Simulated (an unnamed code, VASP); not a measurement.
La2O3 in VASP and in the unnamed code

INCAR

```
SYSTEM = La2O3
PREC = Accurate
ENCUT = 600
EDIFF = 1E-6
ISMEAR = 0
SIGMA = 0.02
LREAL = .False.
LASPH = .True.
NELM = 60
ALGO = Normal
ISIF = 3
LWAVE = .False.
LCHARG = .False.
GGA = CA
IBRION = 2
NSW = 100
EDIFFG = -0.002
```

The input KPOINTS:

```
Automatic mesh
0
Gamma
  6 6 4
  0 0 0
```

POSCAR

```
La2O3
1.0
    3.9307778800      0.0000000000      0.0000000000
   -1.9653889400      3.4041535000      0.0000000000
    0.0000000000      0.0000000000      6.1119535200
La O
2 3
Direct
    0.6666666700      0.3333333300      0.7537643200
    0.3333333300      0.6666666700      0.2462356800
    0.6666666700      0.3333333300      0.3541093500
    0.3333333300      0.6666666700      0.6458906500
    0.0000000000      0.0000000000      0.0000000000
```

Input for the unnamed code:

```yaml
crystal:
  lattice:
    - [3.93077788, 0.0, 0.0]
    - [-1.96538894, 3.4041535, 0.0]
    - [0.0, 0.0, 6.11195352]
  atoms:
    - { symbol: La, position: [0.66666667, 0.33333333, 0.75376432] }
    - { symbol: La, position: [0.33333333, 0.66666667, 0.24623568] }
    - { symbol: O, position: [0.66666667, 0.33333333, 0.35410935] }
    - { symbol: O, position: [0.33333333, 0.66666667, 0.64589065] }
    - { symbol: O, position: [0.0, 0.0, 0.0] }
basis:
  ecutwfc: 600.0
kpoints:
  mp_grid: { grid: [6, 6, 4] }
hamiltonian:
  xc: lda
  pseudopotentials: { kind: paw, paw: { folder: soft_1 } }
scf:
  occupations: { method: gaussian, width: 0.02 }
output:
  forces: true
  stress: true
  eigenvalues: true
  write_density: true
  write_potential: true
  elf: true
  volumetric_format: npy
relax:
  adjacent_minimum: "off"
  f_tol: 0.002
  max_steps: 80
  cell: { stress_tol: 0.02 }
```

Alike in both runs: task relaxation of cell and atoms; functional LDA; k mesh 6 × 6 × 4; occupations gaussian, width 0.02 eV; no spin polarisation.

```csv
,VASP,unnamed code
version,VASP 6.6.1,unnamed code
potentials or method,"VASP PAW LDA potentials, release 64 (La, O)","scalar-relativistic, plane waves, PAW"
plane-wave cutoff (eV),600,600
valence electrons in the cell,40,40
```

VASP gave:

* gap on the k mesh at the Fermi level, each at its own relaxed structure (eV): 3.73
* relaxed volume (Å³/atom): 15.51
* relaxed length of the cell vector where the two differ most in proportion (Å): 5.942

Task: Estimate the unnamed code's values.

Result: gap on the k mesh at the Fermi level, each at its own relaxed structure (eV): 3.74; relaxed volume (Å³/atom): 15.54; relaxed length of the cell vector where the two differ most in proportion (Å): 5.951.

The unnamed code warns that its potentials were made for another functional, while VASP's fit it. LDA's correlation is that of Perdew and Zunger in VASP and of Perdew and Wang (1992) in the unnamed code.

Spin-orbit coupling is off throughout.

Cost of the runs:

- unnamed code: 9.3 s of wall time on 4 threads of an Intel Xeon 6975P-C (Granite Rapids), started by `dft run input.yaml --threads 4 --pin off --max-ram 10240MiB --backend cpu --events-out ev --progress --plain --runs-dir out`.

Each time is that of a single run on a shared host, so it is rough. The unnamed code's time covers its whole relaxation, of 8 steps. The unnamed code was a development build. These times show the scale of the cost.
